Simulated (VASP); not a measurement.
# BAs (P6/mmm) in VASP: further runs

The runs below take BAs through single point, relaxation of cell and atoms, with PBE.

All numbers are computed with VASP 6.6.1; they aren't measurements. Logs are shortened: lines on timing, memory, paths and dates and some standing lists are left out, and cuts for length are marked.

## 1. The cell of the first run

Symmetry: P6/mmm, No. 191, hexagonal system. The conventional cell has a = 4.153 Å, b = 4.153 Å, c = 4.499 Å, α = 90.00°, β = 90.00°, γ = 120.00°. B (site symmetry -6m2) has 2 As at 2.25 Å and 3 B at 2.40 Å within 3.0 Å. Within 3.0 Å of As (site symmetry -6m2) lie 2 B at 2.25 Å and 3 As at 2.40 Å.

The cell was generated, and may not be a known phase.

## 2. Single point, PBE

INCAR

```
SYSTEM = BAs
PREC = Accurate
ENCUT = 520
EDIFF = 1E-7
ISMEAR = 0
SIGMA = 0.1
LREAL = .FALSE.
LASPH = .TRUE.
NELM = 60
ALGO = Normal
ISIF = 2
LWAVE = .FALSE.
LCHARG = .TRUE.
GGA = PE
LELF = .TRUE.
LVHAR = .TRUE.
NBANDS = 16
```

KPOINTS

```
Automatic mesh
0
G
  6 6 4
  0 0 0
```

POSCAR

```
BAs
1.0
    4.1533328331      0.0000000000      0.0000000000
   -2.0766664166      3.5968917438      0.0000000000
    0.0000000000      0.0000000000      4.4985182971
B As
2 2
Direct
    0.3333333333      0.6666666667      0.7777965915
    0.6666666667      0.3333333333      0.7777965915
    0.3333333333      0.6666666667      0.2778034285
    0.6666666667      0.3333333333      0.2778034285
```

Potentials or basis: VASP PAW PBE potentials, release 64 (B, As).

Launch:

```sh
$ cat potpaw_PBE.64/B/POTCAR potpaw_PBE.64/As/POTCAR > POTCAR
$ mpirun -np 1 vasp_std > vasp.out
```

OUTCAR:

```text
SYSTEM = BAs
   PREC = Accurate
   ENCUT = 520
   EDIFF = 1E-7
   ISMEAR = 0
   LREAL = .FALSE.
   LASPH = .TRUE.
   NELM = 60
   ISIF = 2
   GGA = PE

 ion  position               nearest neighbor table
   1  0.333  0.667  0.778-   3 2.25   3 2.25
   2  0.667  0.333  0.778-   4 2.25   4 2.25
   3  0.333  0.667  0.278-   1 2.25   1 2.25   4 2.40   4 2.40   4 2.40
   4  0.667  0.333  0.278-   2 2.25   2 2.25   3 2.40   3 2.40   3 2.40

  LATTYP: Found a hexagonal cell.
 ALAT       =     4.1533328331
 C/A-ratio  =     1.0831104749

  Lattice vectors:

 A1 = (   4.1533328331,   0.0000000000,   0.0000000000)
 A2 = (  -2.0766664166,   3.5968917438,   0.0000000000)
 A3 = (   0.0000000000,   0.0000000000,   4.4985182971)

Analysis of symmetry for initial positions (statically):
=====================================================================
 Subroutine PRICEL returns:
 Original cell was already a primitive cell.

 Routine SETGRP: Setting up the symmetry group for a
 hexagonal supercell.

 Subroutine GETGRP returns: Found 12 space group operations
 (whereof 12 operations were pure point group operations)
 out of a pool of 24 trial point group operations.

The static configuration has the point symmetry C_6v.

Analysis of symmetry for dynamics (positions and initial velocities):
=====================================================================
 Subroutine PRICEL returns:
 Original cell was already a primitive cell.

 Routine SETGRP: Setting up the symmetry group for a
 hexagonal supercell.

 Subroutine GETGRP returns: Found 12 space group operations
 (whereof 12 operations were pure point group operations)
 out of a pool of 24 trial point group operations.

The dynamic configuration has the point symmetry C_6v.

 Subroutine INISYM returns: Found 12 space group operations
 (whereof 12 operations are pure point group operations),
 and found     1 'primitive' translations

----------------------------------------------------------------------------------------

                                     Primitive cell

  volume of cell :      67.2038

  direct lattice vectors                    reciprocal lattice vectors
     4.153332833  0.000000000  0.000000000     0.240770494  0.139008910  0.000000000
    -2.076666417  3.596891744  0.000000000     0.000000000  0.278017820  0.000000000
     0.000000000  0.000000000  4.498518297     0.000000000  0.000000000  0.222295417

  length of vectors
     4.153332833  4.153332833  4.498518297     0.278017820  0.278017820  0.222295417

  position of ions in fractional coordinates (direct lattice)
     0.333333333  0.666666667  0.777796591
     0.666666667  0.333333333  0.777796591
     0.333333333  0.666666667  0.277803429
     0.666666667  0.333333333  0.277803429

  ion indices of the primitive-cell ions
   primitive index   ion index
                 1           1
                 2           2
                 3           3
                 4           4

----------------------------------------------------------------------------------------

 KPOINTS: Automatic mesh

Automatic generation of k-mesh.
 Grid dimensions read from file:
 generate k-points for:    6    6    4

 Generating k-lattice:

  Cartesian coordinates                     Fractional coordinates (reciprocal lattice)
     0.040128416  0.023168152  0.000000000     0.166666667  0.000000000  0.000000000
     0.000000000  0.046336303  0.000000000     0.000000000  0.166666667  0.000000000
     0.000000000  0.000000000  0.055573854     0.000000000  0.000000000  0.250000000

  Length of vectors
     0.046336303  0.046336303  0.055573854

  Shift w.r.t. Gamma in fractional coordinates (k-lattice)
     0.000000000  0.000000000  0.000000000

 Subroutine IBZKPT returns following result:
 ===========================================

 Found     21 irreducible k-points:

 Following reciprocal coordinates:
            Coordinates               Weight
  0.000000  0.000000  0.000000      1.000000
  0.166667  0.000000  0.000000      6.000000
  0.333333  0.000000  0.000000      6.000000
  0.500000  0.000000  0.000000      3.000000
  0.166667  0.166667  0.000000      6.000000
  0.333333  0.166667  0.000000     12.000000
[... 13 lines left out ...]
  0.333333  0.166667  0.500000     12.000000
  0.333333  0.333333  0.500000      2.000000
   k-points           NKPTS =     21   k-points in BZ     NKDIM =     21   number of bands    NBANDS=     16
   number of dos      NEDOS =    301   number of ions     NIONS =      4
   total plane-waves  NPLWV =  36864
   dimension x,y,z NGX =    32 NGY =   32 NGZ =   36
   dimension x,y,z NGXF=    64 NGYF=   64 NGZF=   72
   ions per type =               2   2
   NGX,Y,Z   is equivalent  to a cutoff of  12.81, 12.81, 13.30 a.u.
   NGXF,Y,Z  is equivalent  to a cutoff of  25.62, 25.62, 26.61 a.u.
 SYSTEM =  BAs
   PREC   = accura    normal or accurate (medium, high low for compatibility)
   ISTART =      0    job   : 0-new  1-cont  2-samecut
   ICHARG =      2    charge: 1-file 2-atom 10-const
   ISPIN  =      1    spin polarized calculation?
   LNONCOLLINEAR =      F non collinear calculations
   LSORBIT =      F    spin-orbit coupling
   LASPH  =      T    aspherical Exc in radial PAW
   ENCUT  =  520.0 eV  38.22 Ry    6.18 a.u.   7.72  7.72  8.36*2*pi/ulx,y,z
   NELM   =     60;   NELMIN=  2; NELMDL= -5     # of ELM steps
   EDIFF  = 0.1E-06   stopping-criterion for ELM
   LREAL  =      F    real-space projection
   EDIFFG = 0.1E-05   stopping-criterion for IOM
   NSW    =      0    number of steps for IOM
   IBRION =     -1    ionic relax: 0-MD 1-quasi-New 2-CG
   NFREE  =      0    steps in history (QN), initial steepest desc. (CG)
   ISIF   =      2    stress and relaxation
   ISYM   =      2    0-nonsym 1-usesym 2-fastsym
   POTIM  = 0.5000    time-step for ionic-motion
   TEBEG  =    0.0;   TEEND  =   0.0 temperature during run
   PSTRESS=    0.0 pullay stress
   NELECT =      16.0000    total number of electrons
   NUPDOWN=      -1.0000    fix difference up-down
   EMIN   =  10.00;   EMAX   =-10.00  energy-range for DOS
   EFERMI =   0.00;   METHOD = LEGACY
   ISMEAR =     0;   SIGMA  =   0.10  broadening in eV -4-tet -1-fermi 0-gaus
   EFERMI_NEDOS =   21; number of points for ismear=-14 and -15
   IALGO  =     38    algorithm
   IMIX   =      4    mixing-type and parameters
     AMIX     =   0.40;   BMIX     =  1.00
     AMIX_MAG =   1.60;   BMIX_MAG =  1.00
  volume/ion in A,a.u.               =      16.80       113.38
  Fermi-wavevector in a.u.,A,eV,Ry     =   1.014652  1.917414 14.007442  1.029518
  Thomas-Fermi vector in A             =   2.147892
   LORBIT       =      0    0 simple, 1 ext, 2 COOP (PROOUT), +10 PAW based schemes
   GGA     = PE    functional components
   LHFCALC =     F    Hartree Fock is set to
   AEXX    =    0.0000 exact exchange contribution
   IVDW    =     0    specifies the selected vdW correction
   LEPSILON=     F    determine dielectric tensor
   LRPA    =     F    only Hartree local field effects (RPA)
 non-spin polarized calculation
 Gauss-broadening in eV      SIGMA  =   0.10
  energy-cutoff  :      520.00
  volume of cell :       67.20
 maximum number of plane-waves:      1835
 NGX is ok and might be reduce to    32

 number of electron      16.0000000 magnetization

 Free energy of the ion-electron system (eV)
  ---------------------------------------------------
  ext. energy  EPLUGINS =         0.00000000
  ---------------------------------------------------
  free energy    TOTEN  =       -17.21151506 eV

  energy without entropy =      -17.20328908  energy(sigma->0) =      -17.20740207

 E-fermi :   4.1879     XC(G=0):  -9.7017

 val. band max:        4.1123844076   @ k =   0.1667   0.0000   0.2500
 cond. band min:       4.2733575407   @ k =   0.3333   0.0000   0.2500
 fundamental gap:      0.1609731331
 Fermi energy:         4.1878631230

 k-point     1 :       0.0000    0.0000    0.0000
  band No.  band energies     occupation
      1     -11.0181      2.00000
      2      -2.7777      2.00000
      3      -2.2594      2.00000
      4      -1.9267      2.00000
      5      -0.3813      2.00000
      6      -0.3813      2.00000
[... 8 lines left out ...]
     15       9.9201      0.00000
     16      12.2756      0.00000

 k-point     2 :       0.1667    0.0000    0.0000
  band No.  band energies     occupation
      1     -10.7590      2.00000
      2      -4.3071      2.00000
      3      -2.0381      2.00000
      4      -1.7005      2.00000
      5      -0.7464      2.00000
      6       0.8378      2.00000
[... 8 lines left out ...]
     15      11.2144      0.00000
     16      11.7758      0.00000

 k-point     3 :       0.3333    0.0000    0.0000
  band No.  band energies     occupation
      1     -10.0303      2.00000
      2      -6.3348      2.00000
      3      -1.4328      2.00000
      4      -1.2994      2.00000
      5      -1.0578      2.00000
      6       1.3491      2.00000
[... 8 lines left out ...]
     15      11.3333      0.00000
     16      11.8607      0.00000

 k-point     4 :       0.5000    0.0000    0.0000
  band No.  band energies     occupation
      1      -9.3431      2.00000
      2      -7.4857      2.00000
      3      -1.5241      2.00000
      4      -0.8955      2.00000
      5      -0.4193      2.00000
      6       0.6083      2.00000
[... 8 lines left out ...]
     15      11.2968      0.00000
     16      12.6765      0.00000

 k-point     5 :       0.1667    0.1667    0.0000
  band No.  band energies     occupation
      1     -10.2577      2.00000
      2      -5.8032      2.00000
      3      -1.6179      2.00000
      4      -1.4964      2.00000
      5      -1.2592      2.00000
      6       1.6476      2.00000
[... 8 lines left out ...]
     15      11.8735      0.00000
     16      12.7572      0.00000

 k-point     6 :       0.3333    0.1667    0.0000
  band No.  band energies     occupation
      1      -9.3842      2.00000
      2      -7.3605      2.00000
      3      -2.1340      2.00000
      4      -0.9146      2.00000
      5      -0.4847      2.00000
      6       0.6483      2.00000
[... 8 lines left out ...]
     15      11.4812      0.00000
     16      12.8898      0.00000
[... 210 lines left out ...]
 k-point    18 :       0.5000    0.0000    0.5000
  band No.  band energies     occupation
      1      -9.0222      2.00000
      2      -7.1429      2.00000
      3      -4.0239      2.00000
      4      -2.4662      2.00000
      5      -1.0002      2.00000
      6       1.8852      2.00000
[... 8 lines left out ...]
     15      10.6146      0.00000
     16      10.8330      0.00000

 k-point    19 :       0.1667    0.1667    0.5000
  band No.  band energies     occupation
      1      -9.9345      2.00000
      2      -5.4680      2.00000
      3      -4.8542      2.00000
      4      -1.0221      2.00000
      5      -0.9581      2.00000
      6       2.5620      2.00000
[... 8 lines left out ...]
     15       9.7885      0.00000
     16      11.3463      0.00000

 k-point    20 :       0.3333    0.1667    0.5000
  band No.  band energies     occupation
      1      -9.0609      2.00000
      2      -7.0260      2.00000
      3      -4.0695      2.00000
      4      -2.3331      2.00000
      5      -1.5932      2.00000
      6       2.0193      2.00000
[... 8 lines left out ...]
     15      11.3847      0.00000
     16      11.4156      0.00000

 k-point    21 :       0.3333    0.3333    0.5000
  band No.  band energies     occupation
      1      -8.1092      2.00000
      2      -8.1092      2.00000
      3      -3.2404      2.00000
      4      -3.2404      2.00000
      5      -2.1018      2.00000
      6       1.5330      2.00000
[... 8 lines left out ...]
     15       9.6341      0.00000
     16      12.0104      0.00000

------------------------ aborting loop because EDIFF is reached ----------------------------------------

  FORCE on cell =-STRESS in cart. coord.  units (eV):
  Direction    XX          YY          ZZ          XY          YZ          ZX
  --------------------------------------------------------------------------------------
  -------------------------------------------------------------------------------------
  Total        0.0775695      0.0775695      0.2487311     -0.0000000     -0.0000000      0.0000000
  in kB        1.8493018      1.8493018      5.9298970     -0.0000000     -0.0000000      0.0000000
  external PRESSURE =       3.2095002 kB  Pullay stress =       0.0000000 kB

 VOLUME and BASIS-vectors are now :
 -----------------------------------------------------------------------------
  energy-cutoff  :      520.00
  volume of cell :       67.20
      direct lattice vectors                 reciprocal lattice vectors
     4.153332833  0.000000000  0.000000000     0.240770494  0.139008910  0.000000000
    -2.076666417  3.596891744  0.000000000     0.000000000  0.278017820  0.000000000
     0.000000000  0.000000000  4.498518297     0.000000000  0.000000000  0.222295417

 POSITION                                       TOTAL-FORCE (eV/Angst)
 -----------------------------------------------------------------------------------
     -0.00000      2.39793      3.49893        -0.000000      0.000000      0.000210
      2.07667      1.19896      3.49893        -0.000000     -0.000000      0.000210
     -0.00000      2.39793      1.24970         0.000000      0.000000     -0.000210
      2.07667      1.19896      1.24970         0.000000      0.000000     -0.000210
 -----------------------------------------------------------------------------------
    total drift:                               -0.000000     -0.000000     -0.000000

  FREE ENERGIE OF THE ION-ELECTRON SYSTEM (eV)
  ---------------------------------------------------
  free  energy   TOTEN  =       -17.2115150567 eV

  energy  without entropy=      -17.2032890758  energy(sigma->0) =      -17.20740207
```

Run time: 14 s. Hardware: 1 thread of Intel Xeon 6975P-C (Granite Rapids), shared host; peak memory 0.19 GiB.

Results:

- Free energy: -17.2115 eV
- Pressure: 0.3 GPa
- Band gap on the k mesh: zero (bands 8 and 9 overlap by 1.96 eV)

## 3. Single point, PBE

This run uses another cell than the first one, of 16.85 Å³/atom.

INCAR

```
SYSTEM = BAs
PREC = Accurate ; ENCUT = 520
EDIFF = 1E-6 ; ISMEAR = 0
SIGMA = 0.1 ; LREAL = .FALSE.
LASPH = .TRUE. ; NELM = 60
ALGO = Normal ; ISIF = 2
LWAVE = .FALSE. ; LCHARG = .FALSE.
GGA = PE ; NBANDS = 16
```

KPOINTS

```
Automatic mesh
0
G
  12 12 10
  0 0 0
```

POSCAR

```
BAs
1.0
    4.1698982818      0.0000000000      0.0000000000
   -2.0849491409      3.6112378433      0.0000000000
    0.0000000000      0.0000000000      4.4745511933
B As
2 2
Direct
    0.3333333333      0.6666666667      0.5000000000
    0.6666666667      0.3333333333      0.5000000000
    0.3333333333      0.6666666667      0.0000000000
    0.6666666667      0.3333333333      0.0000000000
```

Potentials or basis: VASP PAW PBE potentials, release 64 (B, As).

Launch:

```sh
$ cat potpaw_PBE.64/B/POTCAR potpaw_PBE.64/As/POTCAR > POTCAR
$ mpirun -np 1 vasp_std > vasp.out
```

Run time: 66 s. Hardware: 1 thread of Intel Xeon 6975P-C (Granite Rapids), shared host; peak memory 0.26 GiB.

It converged, with:

| Property | Result |
| --- | --- |
| Free energy | -17.1069 eV |
| Pressure | 0.4 GPa |
| Band gap on the k mesh | zero (bands 8 and 9 overlap by 2.17 eV) |

Levels at points of the mesh, in eV from the Fermi level:
```
           k point  band 4  band 5  band 6  band 7  band 8  band 9  band 10  band 11  band 12  band 13
(0.00, 0.00, 0.00)   -6.12   -4.65   -4.65   -1.50    0.34    0.34     1.06     1.06     2.02     5.61
(0.50, 0.00, 0.00)   -5.19   -4.63   -3.72   -3.27   -2.95    0.17     3.76     3.77     4.68     6.61
(0.00, 0.00, 0.50)   -4.09   -4.09   -3.11   -0.69   -0.69    1.14     1.14     1.21     2.01     3.46
(0.50, 0.00, 0.50)   -6.79   -5.22   -2.39   -1.68    0.26    1.92     3.07     3.86     5.43     5.85
```

## 4. Relaxation of cell and atoms, PBE

INCAR

```
PREC     = Accurate       # precision mode
ENCUT    = 600            # plane-wave cutoff, eV
EDIFF    = 1E-6           # SCF threshold, eV
ISMEAR   = 0              # smearing method
SIGMA    = 0.1            # smearing width, eV
LREAL    = F              # projectors in reciprocal space
LASPH    = T              # aspherical terms in the spheres
NELM     = 80             # most SCF steps
ALGO     = Normal         # electronic algorithm
ISIF     = 3              # what is computed and relaxed
LWAVE    = F              # write WAVECAR
LCHARG   = F              # write CHGCAR
GGA      = PE             # functional
IBRION   = 2              # ionic algorithm
NSW      = 100            # ionic steps
EDIFFG   = -0.01          # ionic threshold
```

KPOINTS

```
regular mesh
0
Gamma
  12 12 10
```

POSCAR

```
BAs
1.0
    4.1533328331      0.0000000000      0.0000000000
   -2.0766664166      3.5968917438      0.0000000000
    0.0000000000      0.0000000000      4.4985182971
B As
2 2
Direct
    0.3333333333      0.6666666667      0.5000000000
    0.6666666667      0.3333333333      0.5000000000
    0.3333333333      0.6666666667      0.0000000000
    0.6666666667      0.3333333333      0.0000000000
```

Launch:

```sh
$ cat potpaw_PBE.64/B/POTCAR potpaw_PBE.64/As/POTCAR > POTCAR
$ mpirun -np 1 vasp_std > vasp.out
```

Run time: 1.9 min. Hardware: 1 thread of Intel Xeon 6975P-C (Granite Rapids), shared host; peak memory 0.29 GiB.

It converged, with:

```yaml
Free_energy: -17.1082 eV
Relaxed_volume: 16.93 Å³/atom
Relaxed_cell: a = 4.178 Å, b = 4.178 Å, c = 4.481 Å, α = 90.00°, β = 90.00°, γ = 120.00°
Space_group_after_relaxing_to_0.1_Å: P6/mmm (No. 191)
Energy_gained_by_relaxing: 0.8 meV/atom
Ionic_steps: 5
Pressure_after_relaxing: 0.0 GPa
Band_gap_on_the_k_mesh: zero (bands 8 and 9 overlap by 2.16 eV)
```

Step by step:
```
step  energy change (eV)  largest force (eV/Å)  pressure (GPa)  volume (Å³)
   1              0.0000                0.0000            0.38        67.20
   2             -0.0030                0.0000            0.10        67.59
   3             -0.0030                0.0000            0.08        67.63
   4             -0.0030                0.0000            0.07        67.64
   5             -0.0031                0.0000           -0.05        67.72
```

Final structure:
```
CELL_PARAMETERS angstrom
4.17764 0.00000 0.00000
-2.08882 3.61794 0.00000
0.00000 0.00000 4.48080
ATOMIC_POSITIONS crystal
B 0.33333 0.66667 0.50000
B 0.66667 0.33333 0.50000
As 0.33333 0.66667 0.00000
As 0.66667 0.33333 0.00000
```

Levels at points of the mesh, in eV from the Fermi level:
| k point | band 4 | band 5 | band 6 | band 7 | band 8 | band 9 | band 10 | band 11 | band 12 |
| --- | --- | --- | --- | --- | --- | --- | --- | --- | --- |
| (0.00, 0.00, 0.00) | -6.11 | -4.63 | -4.63 | -1.51 | 0.34 | 0.34 | 1.06 | 1.06 | 1.97 |
| (0.50, 0.00, 0.00) | -5.17 | -4.63 | -3.70 | -3.27 | -2.95 | 0.18 | 3.72 | 3.74 | 4.65 |
| (0.00, 0.00, 0.50) | -4.08 | -4.08 | -3.12 | -0.68 | -0.68 | 1.14 | 1.14 | 1.21 | 2.00 |
| (0.50, 0.00, 0.50) | -6.77 | -5.20 | -2.39 | -1.67 | 0.26 | 1.92 | 3.05 | 3.84 | 5.41 |

## 5. Summary

```tsv
task	cell	k mesh	cutoff (eV)	gap on the mesh (eV)	pressure (GPa)
single point	a = 4.153, b = 4.153, c = 4.499 Å, angles 90.0, 90.0, 120.0°, 4 atoms	6 × 6 × 4	520	none	0.3
single point	a = 4.170, b = 4.170, c = 4.475 Å, angles 90.0, 90.0, 120.0°, 4 atoms	12 × 12 × 10	520	none	0.4
relaxation of cell and atoms	relaxed from a = 4.153, b = 4.153, c = 4.499 Å, angles 90.0, 90.0, 120.0°, 4 atoms	12 × 12 × 10	600	none	0.0
```

Alike in all rows: level PBE; potentials or basis VASP PAW PBE potentials, release 64 (B, As); no spin polarisation; smearing gaussian 0.1 eV.

Absolute energies hang on the potentials; compare differences alone.

The gap in the log of VASP goes by the Fermi energy; the results here count the filled bands.